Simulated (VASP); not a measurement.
# TiSi16 (a cell with a defect) in VASP: notebook

Runs on TiSi16 (a cell with a defect). Level: PBE. Tasks: single point.

Program: VASP 6.6.1. These are calculated values, not measurements. Logs are shortened: lines on timing, memory, paths and dates and some standing lists are left out, and cuts for length are marked.

## (1) The cell of the first run

The cell holds a defect, 17 atoms: a = 7.679 Å, b = 7.679 Å, c = 7.679 Å, α = 60.00°, β = 60.00°, γ = 60.00°.

## (2) Single point, PBE

INCAR reads:

```
ALGO     = Normal         # electronic algorithm
EDIFF    = 1E-7           # SCF threshold, eV
ENCUT    = 520            # plane-wave cutoff, eV
GGA      = PE             # functional
ISIF     = 2              # what is computed and relaxed
ISMEAR   = 0              # smearing method
LASPH    = T              # aspherical terms in the spheres
LCHARG   = F              # write CHGCAR
LREAL    = Auto         
LWAVE    = F              # write WAVECAR
NBANDS   = 52             # bands
NELM     = 100            # most SCF steps
PREC     = Accurate       # precision mode
SIGMA    = 0.02           # smearing width, eV
```

KPOINTS reads:

```
k-points
0
Gamma
  2 2 2
```

POSCAR reads:

```
TiSi16
1.0
    0.0000000000      5.4300000000      5.4300000000
    5.4300000000      0.0000000000      5.4300000000
    5.4300000000      5.4300000000      0.0000000000
Si Ti
16 1
Direct
   -0.0008454880      0.0004116022     -0.0023941068
    0.1292206262      0.1317524862      0.1069744015
    0.0059411602      0.0078142726      0.4777341621
    0.1192657459      0.1181340700      0.6239523020
   -0.0005464088      0.5025154696     -0.0026152855
    0.1153905157      0.6269260589      0.1304146409
   -0.0172255064      0.5028087477      0.5104621547
    0.1202348066      0.6377191529      0.6235523020
    0.4998300184      0.0010414365     -0.0019303867
    0.6255084715      0.1147383057      0.1313865562
    0.5023067219     -0.0196649171      0.5108091160
    0.6347455801      0.1208824125      0.6239588398
    0.4973064457      0.4972303867      0.0082406998
    0.6258722836      0.6283094843      0.1311271639
    0.5035034070      0.5064522099      0.5103492634
    0.6201872928      0.6170335175      0.6465200737
    0.3693929098      0.3685093002      0.3935954880
```

Potentials or basis: VASP PAW PBE potentials, release 64 (Si, Ti_sv).

Started as:

```
> cat potpaw_PBE.64/Si/POTCAR potpaw_PBE.64/Ti_sv/POTCAR > POTCAR
> mpirun -np 1 vasp_std > vasp.out
```

OUTCAR:

```text
EDIFF = 1E-7
   ENCUT = 520
   GGA = PE
   ISIF = 2
   ISMEAR = 0
   LASPH = T
   LREAL = Auto
   NELM = 100
   PREC = Accurate

 ion  position               nearest neighbor table
   1  0.999  0.000  0.998-   2 2.33   6 2.34  10 2.34   4 2.34
   2  0.129  0.132  0.107-   3 2.32   9 2.33   5 2.33   1 2.33
   3  0.006  0.008  0.478-   4 2.32   2 2.32   8 2.33  12 2.33
   4  0.119  0.118  0.624-   3 2.32   1 2.34  11 2.40   7 2.41  17 2.72
   5  0.999  0.503  0.997-   2 2.33   6 2.34  14 2.34   8 2.35
   6  0.115  0.627  0.130-   5 2.34   1 2.34   7 2.38  13 2.39  17 2.81
   7  0.983  0.503  0.510-  16 2.28   6 2.38   4 2.41   8 2.42  17 2.43
   8  0.120  0.638  0.624-   3 2.33   5 2.35  15 2.41   7 2.42  17 2.71
   9  0.500  0.001  0.998-   2 2.33  10 2.34  14 2.34  12 2.35
  10  0.626  0.115  0.131-   9 2.34   1 2.34  11 2.38  13 2.40  17 2.80
  11  0.502  0.980  0.511-  16 2.28  10 2.38   4 2.40  12 2.42  17 2.44
  12  0.635  0.121  0.624-   3 2.33   9 2.35  15 2.42  11 2.42  17 2.70
  13  0.497  0.497  0.008-  16 2.27   6 2.39  10 2.40  14 2.40  17 2.42
  14  0.626  0.628  0.131-   9 2.34   5 2.34  15 2.38  13 2.40  17 2.80
  15  0.504  0.506  0.510-  16 2.28  14 2.38   8 2.41  12 2.42  17 2.44
  16  0.620  0.617  0.647-  13 2.27   7 2.28  11 2.28  15 2.28
  17  0.369  0.369  0.394-  13 2.42   7 2.43  11 2.44  15 2.44  12 2.70   8 2.71   4 2.72  10 2.80
                            14 2.80   6 2.81

  LATTYP: Found a face centered cubic cell.
 ALAT       =    10.8600000000

  Lattice vectors:

 A1 = (   0.0000000000,   5.4300000000,   5.4300000000)
 A2 = (   5.4300000000,   0.0000000000,   5.4300000000)
 A3 = (   5.4300000000,   5.4300000000,   0.0000000000)

Analysis of symmetry for initial positions (statically):
=====================================================================
 Subroutine PRICEL returns:
 Original cell was already a primitive cell.

 Routine SETGRP: Setting up the symmetry group for a
 face centered cubic supercell.

 Subroutine GETGRP returns: Found  1 space group operations
 (whereof  1 operations were pure point group operations)
 out of a pool of 48 trial point group operations.

The static configuration has the point symmetry C_1 .

Analysis of symmetry for dynamics (positions and initial velocities):
=====================================================================
 Subroutine PRICEL returns:
 Original cell was already a primitive cell.

 Routine SETGRP: Setting up the symmetry group for a
 face centered cubic supercell.

 Subroutine GETGRP returns: Found  1 space group operations
 (whereof  1 operations were pure point group operations)
 out of a pool of 48 trial point group operations.

The dynamic configuration has the point symmetry C_1 .

 Subroutine INISYM returns: Found  1 space group operations
 (whereof  1 operations are pure point group operations),
 and found     1 'primitive' translations

----------------------------------------------------------------------------------------

                                     Primitive cell

  volume of cell :     320.2060

  direct lattice vectors                    reciprocal lattice vectors
     0.000000000  5.430000000  5.430000000    -0.092081031  0.092081031  0.092081031
     5.430000000  0.000000000  5.430000000     0.092081031 -0.092081031  0.092081031
     5.430000000  5.430000000  0.000000000     0.092081031  0.092081031 -0.092081031

  length of vectors
     7.679179644  7.679179644  7.679179644     0.159489025  0.159489025  0.159489025

  position of ions in fractional coordinates (direct lattice)
     0.999154512  0.000411602  0.997605893
     0.129220626  0.131752486  0.106974401
     0.005941160  0.007814273  0.477734162
     0.119265746  0.118134070  0.623952302
     0.999453591  0.502515470  0.997384715
     0.115390516  0.626926059  0.130414641
[... 9 lines left out ...]
     0.620187293  0.617033517  0.646520074
     0.369392910  0.368509300  0.393595488

  ion indices of the primitive-cell ions
   primitive index   ion index
                 1           1
[... 48 lines left out ...]
  Thomas-Fermi vector in A             =   2.146786
   LORBIT       =      0    0 simple, 1 ext, 2 COOP (PROOUT), +10 PAW based schemes
   GGA     = PE    functional components
   LHFCALC =     F    Hartree Fock is set to
   AEXX    =    0.0000 exact exchange contribution
   IVDW    =     0    specifies the selected vdW correction
   LEPSILON=     F    determine dielectric tensor
   LRPA    =     F    only Hartree local field effects (RPA)
 non-spin polarized calculation
 Gauss-broadening in eV      SIGMA  =   0.02
  energy-cutoff  :      520.00
  volume of cell :      320.21
 maximum number of plane-waves:      8646
 NGX is ok and might be reduce to    60

 number of electron      76.0000000 magnetization

 Free energy of the ion-electron system (eV)
  ---------------------------------------------------
  ext. energy  EPLUGINS =         0.00000000
  ---------------------------------------------------
  free energy    TOTEN  =       -92.15839341 eV

  energy without entropy =      -92.15032421  energy(sigma->0) =      -92.15435881

 E-fermi :   6.8994     XC(G=0):  -9.7543

 val. band max:        6.8970749456   @ k =   0.5000   0.5000   0.0000
 cond. band min:       6.9023887097   @ k =   0.0000   0.0000   0.5000
 fundamental gap:      0.0053137641
 Fermi energy:         6.8994242127

 k-point     1 :       0.0000    0.0000    0.0000
  band No.  band energies     occupation
      1     -49.8893      2.00000
      2     -26.2790      2.00000
      3     -26.2536      2.00000
      4     -26.2501      2.00000
      5      -5.7173      2.00000
      6      -3.5168      2.00000
[... 42 lines left out ...]
     49       8.2048      0.00000
     50       8.4824      0.00000

 k-point     2 :       0.5000    0.0000    0.0000
  band No.  band energies     occupation
      1     -49.8893      2.00000
      2     -26.2790      2.00000
      3     -26.2536      2.00000
      4     -26.2502      2.00000
      5      -5.0091      2.00000
      6      -4.7977      2.00000
[... 310 lines left out ...]
 k-point     8 :       0.5000    0.0000    0.5000
  band No.  band energies     occupation
      1     -49.8893      2.00000
      2     -26.2790      2.00000
      3     -26.2536      2.00000
      4     -26.2502      2.00000
      5      -4.6856      2.00000
      6      -4.6007      2.00000
[... 42 lines left out ...]
     49       9.8689      0.00000
     50      10.5346      0.00000
 [bands above 50 left out]

------------------------ aborting loop because EDIFF is reached ----------------------------------------

  FORCE on cell =-STRESS in cart. coord.  units (eV):
  Direction    XX          YY          ZZ          XY          YZ          ZX
  --------------------------------------------------------------------------------------
  -------------------------------------------------------------------------------------
  Total        7.8828451      7.7436952      7.8395574      0.1176325     -0.0643098      0.1999935
  in kB       39.4424686     38.7462206     39.2258753      0.5885840     -0.3217792      1.0006839
  external PRESSURE =      39.1381881 kB  Pullay stress =       0.0000000 kB

 VOLUME and BASIS-vectors are now :
 -----------------------------------------------------------------------------
  energy-cutoff  :      520.00
  volume of cell :      320.21
      direct lattice vectors                 reciprocal lattice vectors
     0.000000000  5.430000000  5.430000000    -0.092081031  0.092081031  0.092081031
     5.430000000  0.000000000  5.430000000     0.092081031 -0.092081031  0.092081031
     5.430000000  5.430000000  0.000000000     0.092081031  0.092081031 -0.092081031

 POSITION                                       TOTAL-FORCE (eV/Angst)
 -----------------------------------------------------------------------------------
      5.41924     10.84241      5.42764         0.029353      0.035569     -0.019286
      1.29629      1.28254      1.41708         0.050917      0.041612     -0.055506
      2.63653      2.62636      0.07469         0.051814      0.041467     -0.050992
      4.02953      4.03567      1.28908         0.024503      0.039862      0.012378
      8.14446     10.84283      8.15569         0.014269      0.033801     -0.028586
      4.11236      1.33472      4.03078         0.006299      0.017108     -0.008465
[... 9 lines left out ...]
      6.86110      6.87822      6.71811        -0.047537     -0.027950      0.060598
      4.13823      4.14303      4.00681        -0.192790     -0.183358      0.200861
 -----------------------------------------------------------------------------------
    total drift:                               -0.005241      0.003494      0.006631

  FREE ENERGIE OF THE ION-ELECTRON SYSTEM (eV)
  ---------------------------------------------------
  free  energy   TOTEN  =       -92.1583934075 eV

  energy  without entropy=      -92.1503242135  energy(sigma->0) =      -92.15435881
```

Run time: 2.7 min. Hardware: 1 thread of Intel Xeon Platinum 8488C (Sapphire Rapids), shared host; peak memory 0.5 GiB.

What came out:

| Item | Value |
| --- | --- |
| Free energy | -92.1584 eV |
| Pressure | 3.9 GPa |
| Largest force | 0.333 eV/Å |
| Band gap on the k mesh | zero (bands 38 and 39 overlap by 0.34 eV) |

Forces in eV/Å, atoms in the order of the input:
```
Si   0.029  0.036 -0.019
Si   0.051  0.042 -0.056
Si   0.052  0.041 -0.051
Si   0.025  0.040  0.012
Si   0.014  0.034 -0.029
Si   0.006  0.017 -0.008
Si  -0.006  0.104  0.005
Si  -0.013  0.047 -0.028
Si   0.032 -0.002 -0.032
Si  -0.003  0.000 -0.018
Si   0.061 -0.017 -0.017
Si   0.043 -0.044 -0.039
Si  -0.082 -0.068  0.082
Si   0.020  0.003  0.001
Si   0.013 -0.020 -0.065
Si  -0.048 -0.028  0.061
Ti  -0.193 -0.183  0.201
```

Levels at points of the mesh, in eV from the Fermi level:
```tsv
k point	band 36	band 37	band 38	band 39	band 40	band 41
(0.00, 0.00, 0.00)	-0.96	-0.46	-0.36	-0.32	-0.07	-0.04
(0.50, 0.00, 0.00)	-1.32	-0.24	0.00	0.18	0.41	0.52
(0.00, 0.50, 0.00)	-1.32	-0.23	0.02	0.17	0.42	0.50
(0.00, 0.00, 0.50)	-1.34	-0.31	-0.05	0.00	0.51	0.52
(0.50, 0.50, 0.50)	-1.32	-0.22	0.02	0.17	0.42	0.50
(0.50, 0.50, 0.00)	-1.83	-0.65	0.00	0.55	0.64	1.13
(0.00, 0.50, 0.50)	-1.83	-0.65	0.00	0.55	0.65	1.13
(0.50, 0.00, 0.50)	-1.84	-0.66	-0.01	0.54	0.67	1.12
```

Caveat: the k points lie up to 0.50 Å⁻¹ apart.

## (3) Single point, PBE

INCAR: that of step 2 with these lines changed.

```diff
@@ -1,3 +1,3 @@
 ALGO     = Normal         # electronic algorithm
-EDIFF    = 1E-7           # SCF threshold, eV
+EDIFF    = 1E-6           # SCF threshold, eV
 ENCUT    = 520            # plane-wave cutoff, eV
@@ -11,3 +11,3 @@
 NBANDS   = 52             # bands
-NELM     = 100            # most SCF steps
+NELM     = 60             # most SCF steps
 PREC     = Accurate       # precision mode
```

KPOINTS is that of step 2.

POSCAR reads:

```
TiSi16
1.0
    0.0000000000      5.4300000000      5.4300000000
    5.4300000000      0.0000000000      5.4300000000
    5.4300000000      5.4300000000      0.0000000000
Si Ti
16 1
Direct
   -0.0016919890     -0.0001017495     -0.0084249540
    0.1370454880      0.1386421731      0.0882495396
    0.0133660221      0.0133794659      0.4588588398
    0.1132095764      0.1131114180      0.6180865562
   -0.0014883057      0.5126083794     -0.0090023020
    0.1168186924      0.6259170350      0.1331967772
   -0.0233315838      0.5085142726      0.5051045120
    0.1137333333      0.6545265193      0.6172412523
    0.5107931860     -0.0006068140     -0.0073390424
    0.6244119705      0.1177589319      0.1345186004
    0.5088805709     -0.0244568140      0.5064568140
    0.6548511971      0.1123790055      0.6193011050
    0.4879750460      0.4890260589      0.0362306630
    0.6247318600      0.6254948435      0.1342580110
    0.5090420810      0.5078875691      0.5063279006
    0.6122884899      0.6109067219      0.6646531308
    0.2814533149      0.2808483425      0.6554374770
```

Potentials or basis: VASP PAW PBE potentials, release 64 (Si, Ti_sv).

Started as:

```
> cat potpaw_PBE.64/Si/POTCAR potpaw_PBE.64/Ti_sv/POTCAR > POTCAR
> mpirun -np 1 vasp_std > vasp.out
```

Wall time 2.6 min (1 thread of Intel Xeon Platinum 8488C (Sapphire Rapids), shared host); peak memory 0.5 GiB.

It converged, with:

| Quantity | Value |
| --- | --- |
| Free energy | -91.2518 eV |
| Pressure | 4.7 GPa |
| Largest force | 2.140 eV/Å |
| Band gap on the k mesh | zero (bands 38 and 39 overlap by 0.31 eV) |

Forces in eV/Å, atoms in the order of the input:
```
Si  -0.088 -0.084  0.016
Si  -0.098 -0.095  0.099
Si  -0.078 -0.079  0.078
Si  -0.176 -0.177  0.086
Si  -0.024 -0.079  0.079
Si  -0.095 -0.061  0.090
Si  -0.076  0.073  0.081
Si  -0.083 -0.169  0.172
Si  -0.085 -0.022  0.082
Si  -0.068 -0.094  0.091
Si   0.074 -0.079  0.078
Si  -0.172 -0.079  0.175
Si  -0.070 -0.066  0.065
Si  -0.093 -0.093  0.064
Si  -0.075 -0.083 -0.069
Si  -0.037 -0.042  0.045
Ti   1.244  1.230 -1.232
```

Stress tensor (GPa, compression positive):
```
 4.66 -0.48  0.47
-0.48  4.66  0.48
 0.47  0.48  4.68
```

Levels at points of the mesh, in eV from the Fermi level:
```
           k point  band 34  band 35  band 36  band 37  band 38  band 39  band 40  band 41  band 42  band 43
(0.00, 0.00, 0.00)    -1.16    -1.16    -0.72    -0.57    -0.26    -0.26    -0.08    -0.07     0.13     0.51
(0.50, 0.00, 0.00)    -1.69    -1.39    -1.32    -0.31     0.00     0.13     0.54     0.62     0.77     0.89
(0.00, 0.50, 0.00)    -1.69    -1.40    -1.32    -0.31    -0.01     0.13     0.55     0.62     0.77     0.90
(0.00, 0.00, 0.50)    -2.15    -1.35    -1.35    -0.18    -0.17    -0.17     0.68     0.70     0.82     1.24
(0.50, 0.50, 0.50)    -1.69    -1.40    -1.32    -0.31    -0.01     0.13     0.55     0.62     0.77     0.89
(0.50, 0.50, 0.00)    -2.07    -1.90    -1.82    -0.29     0.04     0.31     0.70     0.89     1.03     1.39
(0.00, 0.50, 0.50)    -2.07    -1.90    -1.82    -0.30     0.04     0.31     0.71     0.89     1.03     1.40
(0.50, 0.00, 0.50)    -2.07    -1.90    -1.82    -0.30     0.04     0.31     0.71     0.89     1.03     1.39
```

Caveat: the k points lie up to 0.50 Å⁻¹ apart.

## (4) Single point, PBE

INCAR reads:

```
SYSTEM = TiSi16
  PREC = Accurate
  ENCUT = 520
  EDIFF = 1E-6
  ISMEAR = 0
  SIGMA = 0.02
  LREAL = Auto
  LASPH = .True.
  NELM = 60
  ALGO = Normal
  ISIF = 2
  LWAVE = .False.
  LCHARG = .True.
  GGA = PE
  LELF = .True.
  LVHAR = .True.
  NBANDS = 52
```

KPOINTS reads:

```
regular mesh
0
Gamma
  2 2 2
  0 0 0
```

POSCAR reads:

```
TiSi16
1.0
    0.0000000000      5.4300000000      5.4300000000
    5.4300000000      0.0000000000      5.4300000000
    5.4300000000      5.4300000000      0.0000000000
Si Ti
16 1
Direct
   -0.0001067219      0.0016923573     -0.0093638122
    0.1364916206      0.1384267956      0.0885433702
    0.0124398711      0.0130949355      0.4601232965
    0.1156611418      0.1158604052      0.6187274401
   -0.0000921731      0.5097078269     -0.0097643646
    0.1136798343      0.6278516575      0.1321825967
   -0.0300353591      0.5114458564      0.5056198895
    0.1158986188      0.6484175875      0.6181453959
    0.5076349908      0.0011359116     -0.0083322284
    0.6259899632      0.1148105893      0.1336089319
    0.5112023941     -0.0306309392      0.5072211786
    0.6480538674      0.1152779926      0.6197763352
    0.4874357274      0.4890963168      0.0364530387
    0.6261355433      0.6273160221      0.1334453039
    0.5112014733      0.5104990792      0.5072031308
    0.6114096685      0.6104385820      0.6658612339
    0.3434882136      0.3428176796      0.4688898711
```

Started as:

```
> cat potpaw_PBE.64/Si/POTCAR potpaw_PBE.64/Ti_sv/POTCAR > POTCAR
> mpirun -np 1 vasp_std > vasp.out
```

Run time: 2.8 min. Hardware: 1 thread of Intel Xeon Platinum 8488C (Sapphire Rapids), shared host; peak memory 0.5 GiB.

It converged, with:

```yaml
Free_energy: -91.2584 eV
Pressure: 4.7 GPa
Largest_force: 2.122 eV/Å
Band_gap_on_the_k_mesh: zero (bands 38 and 39 overlap by 0.30 eV)
```

Forces on the atoms (eV/Å):
```
Si   0.089  0.095 -0.065
Si   0.064  0.065 -0.070
Si   0.045  0.042 -0.038
Si   0.078  0.079  0.073
Si   0.063  0.093 -0.094
Si   0.081  0.022 -0.081
Si   0.173  0.083 -0.171
Si  -0.070  0.082 -0.078
Si   0.088  0.059 -0.094
Si   0.015  0.085 -0.087
Si   0.088  0.176 -0.177
Si   0.079 -0.075 -0.074
Si   0.097  0.093 -0.095
Si   0.081  0.078 -0.024
Si   0.171  0.169 -0.083
Si   0.078  0.078 -0.076
Ti  -1.219 -1.224  1.234
```

Stress tensor (GPa, compression positive):
```
 4.67 -0.47  0.47
-0.47  4.65  0.48
 0.47  0.48  4.65
```

Levels at points of the mesh, in eV from the Fermi level:
```
           k point  band 34  band 35  band 36  band 37  band 38  band 39  band 40  band 41  band 42  band 43
(0.00, 0.00, 0.00)    -1.16    -1.16    -0.72    -0.57    -0.26    -0.26    -0.07    -0.07     0.13     0.51
(0.50, 0.00, 0.00)    -1.69    -1.39    -1.32    -0.30     0.00     0.13     0.54     0.62     0.77     0.89
(0.00, 0.50, 0.00)    -1.69    -1.40    -1.32    -0.30    -0.01     0.13     0.55     0.62     0.77     0.89
(0.00, 0.00, 0.50)    -2.15    -1.35    -1.35    -0.17    -0.17    -0.17     0.68     0.70     0.82     1.24
(0.50, 0.50, 0.50)    -1.69    -1.40    -1.32    -0.30    -0.01     0.13     0.55     0.62     0.77     0.90
(0.50, 0.50, 0.00)    -2.07    -1.90    -1.82    -0.30     0.04     0.31     0.72     0.89     1.03     1.40
(0.00, 0.50, 0.50)    -2.07    -1.90    -1.82    -0.29     0.04     0.31     0.70     0.89     1.03     1.39
(0.50, 0.00, 0.50)    -2.07    -1.90    -1.81    -0.30     0.04     0.32     0.71     0.89     1.03     1.40
```

Caveat: the k points lie up to 0.50 Å⁻¹ apart.

## (5) The runs side by side

```csv
cell,gap on the mesh (eV),pressure (GPa),largest force (eV/Å)
"as given, atomic positions A",none,3.9,0.33
"as given, atomic positions B",none,4.7,2.14
"as given, atomic positions C",none,4.7,2.12
```

Alike in all rows: task single point; level PBE; potentials or basis VASP PAW PBE potentials, release 64 (Si, Ti_sv); no spin polarisation; k mesh 2 × 2 × 2; cutoff (eV) 520; smearing gaussian 0.02 eV.

Caveats: all runs use coarse meshes.

Absolute energies hang on the potentials; compare differences alone.

The gap in the log of VASP goes by the Fermi energy; the results here count the filled bands.